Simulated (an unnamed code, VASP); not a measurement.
Co in VASP and in the unnamed code

POSCAR

```
Co
1.0
    2.4719999032      0.0000000000      0.0000000000
   -1.2359999516      2.1408147143      0.0000000000
    0.0000000000      0.0000000000      4.0211440800
Co
2
Direct
    0.6666666667      0.3333333333      0.7500000000
    0.3333333333      0.6666666667      0.2500000000
```

The input INCAR.step1:

```
PREC = Accurate
ENCUT = 520
EDIFF = 1E-5
ISMEAR = -1
SIGMA = 0.05
LREAL = False
LASPH = True
NELM = 150
ALGO = Normal
ISIF = 2
LWAVE = True
LCHARG = False
ISPIN = 2
MAGMOM = 2 2
LORBIT = 11
LMAXMIX = 4
NBANDS = 20
GGA = PE
```

File INCAR.step2:

```
PREC = Accurate
ENCUT = 520
EDIFF = 1E-6
ISMEAR = -1
SIGMA = 0.05
LREAL = False
LASPH = True
NELM = 150
ALGO = Normal
ISIF = 2
LWAVE = False
LCHARG = False
ISPIN = 2
MAGMOM = 2 2
LORBIT = 11
LMAXMIX = 4
GGA = PE
LHFCALC = True
HFSCREEN = 0.2079
PRECFOCK = Normal
NBANDS = 20
ISTART = 1
```

File KPOINTS:

```
Automatic mesh
0
Gamma
  6 6 4
```

Contents of input.yaml:

```yaml
crystal:
  lattice:
    - [2.4719999032, 0.0, 0.0]
    - [-1.2359999516, 2.1408147143, 0.0]
    - [0.0, 0.0, 4.02114408]
  atoms:
    - { symbol: Co, position: [0.6666666667, 0.3333333333, 0.75], spin: 2.0 }
    - { symbol: Co, position: [0.3333333333, 0.6666666667, 0.25], spin: 2.0 }
hamiltonian:
  xc: hse06
  pseudopotentials: { kind: paw }
magnetization:
  spin_polarized: true
kpoints:
  mp_grid: { grid: [6, 6, 4] }
  band_path:
    path:
      - [[0.0, 0.0, 0.0], [0.5, 0.0, 0.0], [0.3333333333, 0.3333333333, 0.0], [0.0, 0.0, 0.0], [0.0, 0.0, 0.5], [0.5, 0.0, 0.5], [0.3333333333, 0.3333333333, 0.5], [0.0, 0.0, 0.5]]
      - [[0.5, 0.0, 0.5], [0.5, 0.0, 0.0]]
      - [[0.3333333333, 0.3333333333, 0.0], [0.3333333333, 0.3333333333, 0.5]]
    npoints: 4
scf:
  occupations: { method: fermi_dirac, width: 0.05 }
  n_extra_bands: 6
output:
  forces: true
  stress: true
  eigenvalues: true
  fatbands: false
```

Alike in both runs: functional HSE06; k mesh 6 × 6 × 4; occupations fermi-dirac, width 0.05 eV; collinear spin.

|  | VASP | unnamed code |
| --- | --- | --- |
| version | VASP 6.6.1 | unnamed code |
| potentials or method | VASP PAW PBE potentials, release 64 (Co) | unnamed-code PAW |
| plane-wave cutoff (eV) | 520 | 420 |
| valence electrons in the cell | 18 | 34 |
| task | single point | band structure |

|  | VASP | unnamed code | unnamed code less VASP |
| --- | --- | --- | --- |
| gap on the k mesh at the Fermi level (eV) | none | none | - |
| pressure (GPa) | 1.0 | 2.9 | +1.89 |
| traceless stress, the component that is largest in VASP (GPa) | 8.35 | 7.48 | -0.864 |
| net moment per atom (μB) | 1.78 | 1.84 | +0.052 |
| size of the moment on the site where the two differ most (μB) | 1.84 | 2.04 | +0.201 |

Site moments also hang on the region over which each program counts them. A gap of «none» marks a metal or a gap that the smearing closes. VASP's potentials hold 18 valence electrons a cell and the unnamed code's 34, so a difference there can come from the potentials and not from the codes.

The k mesh is coarse, so the values compare programs but aren't converged. Noted on the unnamed code's run: the magnetic or orbital state may not be the lowest.

How long it took:

- unnamed code: 268 s of wall time on 2 threads of an Intel Xeon at 2.7 GHz, started by `dft run input.yaml --threads 2 --pin off --max-ram 5632MiB --backend cpu --events-out ev --progress --plain --runs-dir out`.

Each run was timed once on a shared host, so it is rough. A time includes anything else that the run computed. The unnamed code was a development build. These times show the scale of the cost.
